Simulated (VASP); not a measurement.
Crystal: Li3Ta.

```
CELL_PARAMETERS angstrom
5.36910 0.00000 0.00000
-2.68455 4.64978 0.00000
0.00000 0.00000 4.30953
ATOMIC_POSITIONS crystal
Li 0.83300 0.66600 0.25000
Li 0.16700 0.83300 0.75000
Li 0.33400 0.16700 0.25000
Li 0.16700 0.33400 0.75000
Li 0.83300 0.16700 0.25000
Li 0.66600 0.83300 0.75000
Ta 0.33333 0.66667 0.25000
Ta 0.66667 0.33333 0.75000
```

* Program: VASP 6.6.1
* Task: relaxation of cell and atoms
* Functional: PBE
* Potentials or basis: VASP PAW PBE potentials, release 64 (Li_sv, Ta_pv)
* Cutoff: 600 eV
* k mesh: 6 × 6 × 4
* Occupations: gaussian, width 0.1 eV
* Spin: no spin polarisation

At the start: pressure 9.9 GPa; volume 13.45 Å³/atom.

Question: How do energy, volume and symmetry change on relaxing?

Answer: Over 5 steps the energy falls by 69.1 meV/atom and the volume is 15.83 Å³/atom (+17.7 %); space group P6_3/mmc (No. 194, to 0.1 Å) before and after.

The path:
```csv
step,energy change (eV),largest force (eV/Å),pressure (GPa),volume (Å³)
1,0.0000,0.2904,9.93,107.59
2,-0.5106,0.0549,2.29,121.10
3,-0.5520,0.0334,-0.40,128.08
4,-0.5533,0.0210,-0.04,127.03
5,-0.5532,0.0163,0.11,126.62
```

Final structure:
```xyz
8
Lattice="5.6943 0.0000 0.0000 -2.8472 4.9314 0.0000 0.0000 0.0000 4.5090" Properties=species:S:1:pos:R:3 pbc="T T T"
Li    2.8472    3.3047    1.1273
Li   -1.4384    4.1181    3.3818
Li    1.4088    0.8133    1.1273
Li    0.0000    1.6267    3.3818
Li    4.2856    0.8133    1.1273
Li    1.4384    4.1181    3.3818
Ta    0.0000    3.2876    1.1273
Ta    2.8472    1.6438    3.3818
```

Caveat: the k points lie up to 0.35 Å⁻¹ apart in the final cell, too coarse for converged energies and pressures of a metal; the cutoff is under 1.25 times the usual one of these potentials, so pressure, stress and relaxed cells hold a basis-set (Pulay) error; the volume moved by over 15 % at a fixed basis, so the end points are rough.

Time and hardware: the PBE cell relaxation behind this (8 atoms in its input) took 40 min of wall time on one MPI rank of virtual AMD Turin. Launch command: `mpirun -np 1 vasp_std > vasp.out`. The host was shared, so the time is rough.
